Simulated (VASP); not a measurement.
# Pt (Fm-3m) in VASP: notebook

Pt is run at these levels: LDA; tasks: single point, relaxation of cell and atoms.

All numbers are computed with VASP 6.6.1; they aren't measurements. Logs are shortened: lines on timing, memory, paths and dates and some standing lists are left out, and cuts for length are marked.

**1. The cell of the first run**

Symmetry: Fm-3m, No. 225, cubic system. Conventional cell: a = 3.895 Å, b = 3.895 Å, c = 3.895 Å, α = 90.00°, β = 90.00°, γ = 90.00°. Within 3.6 Å of Pt (site symmetry m-3m) lie 12 Pt at 2.75 Å.

**2. Single point, LDA**

INCAR

```
PREC = Accurate ; ENCUT = 500
EDIFF = 1E-6 ; ISMEAR = -1
SIGMA = 0.1 ; LREAL = F
LASPH = T ; NELM = 120
ALGO = Normal ; ISIF = 2
LWAVE = F ; LCHARG = T
GGA = CA ; LELF = T
LVHAR = T ; NBANDS = 11
GGA_COMPAT = F
```

KPOINTS

```
regular mesh
0
Gamma
  19 19 19
```

POSCAR

```
Pt
1.0
    0.0000000000      1.9475904687      1.9475904687
    1.9475904687      0.0000000000      1.9475904687
    1.9475904687      1.9475904687      0.0000000000
Pt
1
Direct
    0.0000000000      0.0000000000      0.0000000000
```

Potentials or basis: VASP PAW LDA potentials, release 64 (Pt).

On the command line:

```sh
cat potpaw_LDA.64/Pt/POTCAR > POTCAR
mpirun -np 1 vasp_std > vasp.out
```

OUTCAR:

```text
PREC = Accurate
   ENCUT = 500
   EDIFF = 1E-6
   ISMEAR = -1
   LREAL = F
   LASPH = T
   NELM = 120
   ISIF = 2
   GGA = CA

 ion  position               nearest neighbor table
   1  0.000  0.000  0.000-

  LATTYP: Found a face centered cubic cell.
 ALAT       =     3.8951809374

  Lattice vectors:

 A1 = (   0.0000000000,   1.9475904687,   1.9475904687)
 A2 = (   1.9475904687,   0.0000000000,   1.9475904687)
 A3 = (   1.9475904687,   1.9475904687,   0.0000000000)

Analysis of symmetry for initial positions (statically):
=====================================================================
 Subroutine PRICEL returns:
 Original cell was already a primitive cell.

 Routine SETGRP: Setting up the symmetry group for a
 face centered cubic supercell.

 Subroutine GETGRP returns: Found 48 space group operations
 (whereof 48 operations were pure point group operations)
 out of a pool of 48 trial point group operations.

The static configuration has the point symmetry O_h .

Analysis of symmetry for dynamics (positions and initial velocities):
=====================================================================
 Subroutine PRICEL returns:
 Original cell was already a primitive cell.

 Routine SETGRP: Setting up the symmetry group for a
 face centered cubic supercell.

 Subroutine GETGRP returns: Found 48 space group operations
 (whereof 48 operations were pure point group operations)
 out of a pool of 48 trial point group operations.

The dynamic configuration has the point symmetry O_h .

 Subroutine INISYM returns: Found 48 space group operations
 (whereof 48 operations are pure point group operations),
 and found     1 'primitive' translations

----------------------------------------------------------------------------------------

                                     Primitive cell

  volume of cell :      14.7748

  direct lattice vectors                    reciprocal lattice vectors
     0.000000000  1.947590469  1.947590469    -0.256727484  0.256727484  0.256727484
     1.947590469  0.000000000  1.947590469     0.256727484 -0.256727484  0.256727484
     1.947590469  1.947590469  0.000000000     0.256727484  0.256727484 -0.256727484

  length of vectors
     2.754308855  2.754308855  2.754308855     0.444665045  0.444665045  0.444665045

  position of ions in fractional coordinates (direct lattice)
     0.000000000  0.000000000  0.000000000

  ion indices of the primitive-cell ions
   primitive index   ion index
                 1           1

----------------------------------------------------------------------------------------

 KPOINTS: regular mesh

Automatic generation of k-mesh.
 Grid dimensions read from file:
 generate k-points for:   19   19   19

 Generating k-lattice:

  Cartesian coordinates                     Fractional coordinates (reciprocal lattice)
    -0.013511973  0.013511973  0.013511973     0.052631579  0.000000000  0.000000000
     0.013511973 -0.013511973  0.013511973     0.000000000  0.052631579  0.000000000
     0.013511973  0.013511973 -0.013511973     0.000000000  0.000000000  0.052631579

  Length of vectors
     0.023403423  0.023403423  0.023403423

  Shift w.r.t. Gamma in fractional coordinates (k-lattice)
     0.000000000  0.000000000  0.000000000

 Subroutine IBZKPT returns following result:
 ===========================================

 Found    220 irreducible k-points:

 Following reciprocal coordinates:
            Coordinates               Weight
  0.000000  0.000000  0.000000      1.000000
  0.052632  0.000000  0.000000      8.000000
  0.105263  0.000000  0.000000      8.000000
  0.157895  0.000000  0.000000      8.000000
  0.210526  0.000000  0.000000      8.000000
  0.263158  0.000000  0.000000      8.000000
[... 16 lines left out ...]
 -0.315789  0.052632  0.000000     24.000000
 -0.263158  0.052632  0.000000     24.000000
 [... further k-points ...]
   k-points           NKPTS =    220   k-points in BZ     NKDIM =    220   number of bands    NBANDS=     11
   number of dos      NEDOS =    301   number of ions     NIONS =      1
   total plane-waves  NPLWV =   8000
   dimension x,y,z NGX =    20 NGY =   20 NGZ =   20
   dimension x,y,z NGXF=    40 NGYF=   40 NGZF=   40
   ions per type =               1
   NGX,Y,Z   is equivalent  to a cutoff of  12.07, 12.07, 12.07 a.u.
   NGXF,Y,Z  is equivalent  to a cutoff of  24.14, 24.14, 24.14 a.u.
 SYSTEM =  unknown system
   PREC   = accura    normal or accurate (medium, high low for compatibility)
   ISTART =      0    job   : 0-new  1-cont  2-samecut
   ICHARG =      2    charge: 1-file 2-atom 10-const
   ISPIN  =      1    spin polarized calculation?
   LNONCOLLINEAR =      F non collinear calculations
   LSORBIT =      F    spin-orbit coupling
   LASPH  =      T    aspherical Exc in radial PAW
   ENCUT  =  500.0 eV  36.75 Ry    6.06 a.u.   5.02  5.02  5.02*2*pi/ulx,y,z
   NELM   =    120;   NELMIN=  2; NELMDL= -5     # of ELM steps
   EDIFF  = 0.1E-05   stopping-criterion for ELM
   LREAL  =      F    real-space projection
   EDIFFG = 0.1E-04   stopping-criterion for IOM
   NSW    =      0    number of steps for IOM
   IBRION =     -1    ionic relax: 0-MD 1-quasi-New 2-CG
   NFREE  =      0    steps in history (QN), initial steepest desc. (CG)
   ISIF   =      2    stress and relaxation
   ISYM   =      2    0-nonsym 1-usesym 2-fastsym
   POTIM  = 0.5000    time-step for ionic-motion
   TEBEG  =    0.0;   TEEND  =   0.0 temperature during run
   PSTRESS=    0.0 pullay stress
   NELECT =      10.0000    total number of electrons
   NUPDOWN=      -1.0000    fix difference up-down
   EMIN   =  10.00;   EMAX   =-10.00  energy-range for DOS
   EFERMI =   0.00;   METHOD = LEGACY
   ISMEAR =    -1;   SIGMA  =   0.10  broadening in eV -4-tet -1-fermi 0-gaus
   EFERMI_NEDOS =   21; number of points for ismear=-14 and -15
   IALGO  =     38    algorithm
   IMIX   =      4    mixing-type and parameters
     AMIX     =   0.40;   BMIX     =  1.00
     AMIX_MAG =   1.60;   BMIX_MAG =  1.00
  volume/ion in A,a.u.               =      14.77        99.71
  Fermi-wavevector in a.u.,A,eV,Ry     =   1.437365  2.716227 28.109900  2.066019
  Thomas-Fermi vector in A             =   2.556451
   LORBIT       =      0    0 simple, 1 ext, 2 COOP (PROOUT), +10 PAW based schemes
   GGA     = CA    functional components
   LHFCALC =     F    Hartree Fock is set to
   AEXX    =    0.0000 exact exchange contribution
   IVDW    =     0    specifies the selected vdW correction
   LEPSILON=     F    determine dielectric tensor
   LRPA    =     F    only Hartree local field effects (RPA)
 non-spin polarized calculation
  energy-cutoff  :      500.00
  volume of cell :       14.77
 maximum number of plane-waves:       388
   NGX =  9   NGY =  9   NGZ =  9

 number of electron      10.0000000 magnetization

 Free energy of the ion-electron system (eV)
  ---------------------------------------------------
  ext. energy  EPLUGINS =         0.00000000
  ---------------------------------------------------
  free energy    TOTEN  =        -7.53516539 eV

  energy without entropy =       -7.48226826  energy(sigma->0) =       -7.50871682

 E-fermi :  11.5485     XC(G=0): -13.8066

 val. band max:       11.5451479346   @ k =  -0.4211   0.3158   0.0526
 cond. band min:      11.5552875662   @ k =  -0.4737   0.0526   0.0000
 fundamental gap:      0.0101396316
 Fermi energy:        11.5484844380

 k-point     1 :       0.0000    0.0000    0.0000
  band No.  band energies     occupation
      1       1.0655      2.00000
      2       7.5975      2.00000
      3       7.5975      2.00000
      4       7.5975      2.00000
      5       9.8647      2.00000
      6       9.8647      2.00000
      7      26.1041      0.00000
      8      31.1422      0.00000
      9      31.1422      0.00000
     10      31.1422      0.00000
     11      36.6704      0.00000

 k-point     2 :       0.0526    0.0000    0.0000
  band No.  band energies     occupation
      1       1.1798      2.00000
      2       7.5448      2.00000
      3       7.6439      2.00000
      4       7.6439      2.00000
      5       9.8375      2.00000
      6       9.8375      2.00000
      7      26.2869      0.00000
      8      30.5442      0.00000
      9      31.3214      0.00000
     10      31.3214      0.00000
     11      37.3473      0.00000

 k-point     3 :       0.1053    0.0000    0.0000
  band No.  band energies     occupation
      1       1.5133      2.00000
      2       7.4075      2.00000
      3       7.7676      2.00000
      4       7.7676      2.00000
      5       9.7767      2.00000
      6       9.7767      2.00000
      7      26.7922      0.00000
      8      29.2562      0.00000
      9      31.8450      0.00000
     10      31.8450      0.00000
     11      38.3371      0.00000

 k-point     4 :       0.1579    0.0000    0.0000
  band No.  band energies     occupation
      1       2.0332      2.00000
      2       7.2459      2.00000
      3       7.9164      2.00000
      4       7.9164      2.00000
      5       9.7459      2.00000
      6       9.7459      2.00000
      7      27.4685      0.00000
      8      27.7702      0.00000
      9      32.6689      0.00000
     10      32.6689      0.00000
     11      37.0292      0.00000
[... 239 lines left out ...]
 k-point    22 :      -0.3684    0.0526    0.0000
  band No.  band energies     occupation
      1       4.0388      2.00000
      2       7.6282      2.00000
      3       7.7352      2.00000
      4       8.9121      2.00000
      5      10.8945      1.99711
      6      11.6254      0.63325
      7      20.1116      0.00000
      8      26.4346      0.00000
      9      30.8650      0.00000
     10      32.3100      0.00000
     11      37.6659      0.00000

 k-point    23 :      -0.3158    0.0526    0.0000
  band No.  band energies     occupation
      1       3.9085      2.00000
      2       7.7463      2.00000
      3       7.8668      2.00000
      4       7.9889      2.00000
      5      10.4067      1.99998
      6      11.1320      1.96941
      7      22.0532      0.00000
      8      27.0733      0.00000
      9      31.7316      0.00000
     10      33.8446      0.00000
     11      35.9663      0.00000

 k-point    24 :      -0.2632    0.0526    0.0000
  band No.  band energies     occupation
      1       3.5575      2.00000
      2       7.3065      2.00000
      3       7.9355      2.00000
      4       8.0041      2.00000
      5       9.9398      2.00000
      6      10.6519      1.99974
      7      23.9722      0.00000
      8      27.7890      0.00000
      9      32.6324      0.00000
     10      34.5423      0.00000
     11      35.6775      0.00000

 [... further k-points ...]

------------------------ aborting loop because EDIFF is reached ----------------------------------------

  FORCE on cell =-STRESS in cart. coord.  units (eV):
  Direction    XX          YY          ZZ          XY          YZ          ZX
  --------------------------------------------------------------------------------------
  -------------------------------------------------------------------------------------
  Total        0.0738575      0.0738575      0.0738575      0.0000000      0.0000000     -0.0000000
  in kB        8.0090743      8.0090743      8.0090743      0.0000000      0.0000000     -0.0000000
  external PRESSURE =       8.0090743 kB  Pullay stress =       0.0000000 kB

 VOLUME and BASIS-vectors are now :
 -----------------------------------------------------------------------------
  energy-cutoff  :      500.00
  volume of cell :       14.77
      direct lattice vectors                 reciprocal lattice vectors
     0.000000000  1.947590469  1.947590469    -0.256727484  0.256727484  0.256727484
     1.947590469  0.000000000  1.947590469     0.256727484 -0.256727484  0.256727484
     1.947590469  1.947590469  0.000000000     0.256727484  0.256727484 -0.256727484

 POSITION                                       TOTAL-FORCE (eV/Angst)
 -----------------------------------------------------------------------------------
      0.00000      0.00000      0.00000         0.000000      0.000000      0.000000
 -----------------------------------------------------------------------------------
    total drift:                                0.000000     -0.000000      0.000000

  FREE ENERGIE OF THE ION-ELECTRON SYSTEM (eV)
  ---------------------------------------------------
  free  energy   TOTEN  =        -7.5351653900 eV

  energy  without entropy=       -7.4822682597  energy(sigma->0) =       -7.50871682
```

Run time: 37 s. Hardware: 1 thread of Intel Xeon 8481C, shared host; peak memory 0.15 GiB.

Results:

* Free energy: -7.5352 eV
* Pressure: 0.8 GPa
* Band gap on the k mesh: zero (bands 5 and 6 overlap by 2.28 eV)

Levels at points of the mesh, in eV from the Fermi level:
| k point | band 1 | band 2 | band 3 | band 4 | band 5 | band 6 | band 7 | band 8 | band 9 | band 10 |
| --- | --- | --- | --- | --- | --- | --- | --- | --- | --- | --- |
| (0.00, 0.00, 0.00) | -10.48 | -3.95 | -3.95 | -3.95 | -1.68 | -1.68 | 14.56 | 19.59 | 19.59 | 19.59 |

Caveat: spin-orbit coupling is left out, which moves the levels of the heavy elements.

**3. Relaxation of cell and atoms, LDA**

This run uses another cell than the first one, of 15.09 Å³/atom.

INCAR

```
PREC = Accurate
ENCUT = 500
EDIFF = 1E-7
ISMEAR = -1
SIGMA = 0.1
LREAL = False
LASPH = True
NELM = 120
ALGO = Normal
ISIF = 3
LWAVE = False
LCHARG = False
GGA = CA
IBRION = 2
NSW = 60
EDIFFG = -0.005
GGA_COMPAT = False
NELMIN = 4
```

KPOINTS

```
Automatic mesh
0
Gamma
  19 19 19
```

POSCAR

```
Pt
1.0
    0.0000000000      1.9613408845      1.9613408845
    1.9613408845      0.0000000000      1.9613408845
    1.9613408845      1.9613408845      0.0000000000
Pt
1
Direct
    0.0000000000      0.0000000000      0.0000000000
```

Potentials or basis: VASP PAW LDA potentials, release 64 (Pt).

On the command line:

```sh
cat potpaw_LDA.64/Pt/POTCAR > POTCAR
mpirun -np 1 vasp_std > vasp.out
```

It took 70 s on 1 thread of Intel Xeon 8481C, shared host; peak memory 0.15 GiB.

The run converged. Its results:

```
Free energy                           : -7.5355 eV
Relaxed volume                        : 14.81 Å³/atom
Relaxed cell                          : a = 2.757 Å, b = 2.757 Å, c = 2.757 Å, α = 60.00°, β = 60.00°, γ = 60.00°
Space group after relaxing (to 0.1 Å) : Fm-3m (No. 225)
Energy gained by relaxing             : 4.7 meV/atom
Ionic steps                           : 4
Pressure after relaxing               : 0.0 GPa
Band gap on the k mesh                : zero (bands 5 and 6 overlap by 2.27 eV)
```

The path:
```
step  energy change (eV)  largest force (eV/Å)  pressure (GPa)  volume (Å³)
   1              0.0000                0.0000           -5.37        15.09
   2              0.0415                0.0000           19.64        14.01
   3             -0.0047                0.0000           -0.13        14.82
   4             -0.0047                0.0000           -0.01        14.81
```

Final structure:
```cif
data_structure
_symmetry_space_group_name_H-M 'P 1'
_symmetry_Int_Tables_number 1
_cell_length_a 2.7567
_cell_length_b 2.7567
_cell_length_c 2.7567
_cell_angle_alpha 60.000
_cell_angle_beta 60.000
_cell_angle_gamma 60.000
_cell_volume 14.81
loop_
_atom_site_label
_atom_site_type_symbol
_atom_site_fract_x
_atom_site_fract_y
_atom_site_fract_z
_atom_site_occupancy
Pt1 Pt 0.00000 0.00000 0.00000 1
```

Levels at points of the mesh, in eV from the Fermi level:
| k point | band 1 | band 2 | band 3 | band 4 | band 5 | band 6 | band 7 | band 8 | band 9 |
| --- | --- | --- | --- | --- | --- | --- | --- | --- | --- |
| (0.00, 0.00, 0.00) | -10.45 | -3.93 | -3.93 | -3.93 | -1.68 | -1.68 | 14.56 | 19.59 | 19.59 |

Caveat: spin-orbit coupling is left out, which moves the levels of the heavy elements.
